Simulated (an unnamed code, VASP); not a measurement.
One calculation of Si15SnC15, two programs

```xyz
31
Lattice="6.1879 0.0000 0.0000 -3.0940 5.3589 0.0000 0.0000 0.0000 10.1288" Properties=species:S:1:pos:R:3 pbc="T T T"
Si    1.5428    0.9217    9.5249
Si   -0.0031    0.0800    7.1536
Si   -0.0031   -0.0372    1.8597
Si   -0.0031    3.6031    9.5052
Si   -1.1203    4.2251    4.2673
Si   -1.5701    2.7492    7.0004
Si   -1.5459    2.6560    1.8878
Si    4.6389    0.9217    9.5249
Si    3.0908    1.8636    4.4753
Si    3.0909    0.0737    6.9908
Si    3.0908    0.0058    1.8867
Si    3.0909    3.5978    9.5112
Si    1.1141    4.2252    4.2672
Si    1.5639    2.7492    7.0004
Si    1.5396    2.6561    1.8878
Sn   -0.0032    1.3695    4.5774
C     1.5499    0.9603    7.6207
C    -0.0031    1.7273    2.3411
C    -0.0031    0.0050   -0.0313
C    -0.0031    3.6304    7.5778
C    -1.5425    4.4419    2.4614
C    -1.6413    2.7197    5.1431
C    -1.5487    2.7049   -0.0260
C     4.6319    0.9602    7.6207
C     3.0908    1.7961    2.5396
C     3.0908    0.1310    5.1181
C     3.0909    0.0287   -0.0117
C     3.0909    3.6599    7.6106
C     1.5362    4.4419    2.4614
C     1.6351    2.7197    5.1431
C     1.5424    2.7049   -0.0260
```

Alike in both runs: functional PBE; k mesh 1 × 1 × 1; occupations fermi-dirac, width 0.01 eV; no spin polarisation.

The unnamed code relaxed the structure, and its values are those at the end. VASP's run is a single point on that final structure, the one shown.

|  | VASP | unnamed code |
| --- | --- | --- |
| version | VASP 6.6.1 | unnamed code |
| potentials or method | VASP PAW PBE potentials, release 64 (Si, Sn_d, C), cutoff 520 eV | plane-wave PAW DFT |
| valence electrons in the cell | 134 | 134 |

```tsv
	VASP	unnamed code	unnamed code less VASP
rms of the force components (eV/Å)	0.006	0.005	-0.0010
```

Time and hardware:

|  | unnamed code | VASP |
| --- | --- | --- |
| wall time | 12 s | not given |
| run on | 2 threads | 1 core |
| processor | AMD EPYC 7R13 (Zen 3) | Intel Xeon 8259CL |
| GPUs | 1 NVIDIA H100 GPU | none |
| launch command | not recorded | `mpirun -np 1 vasp_gam > vasp.out` |

Each run was timed once on a host shared with other jobs, which can slow it. The unnamed code's time covers its whole relaxation, of 10 steps. The unnamed code was a development build.
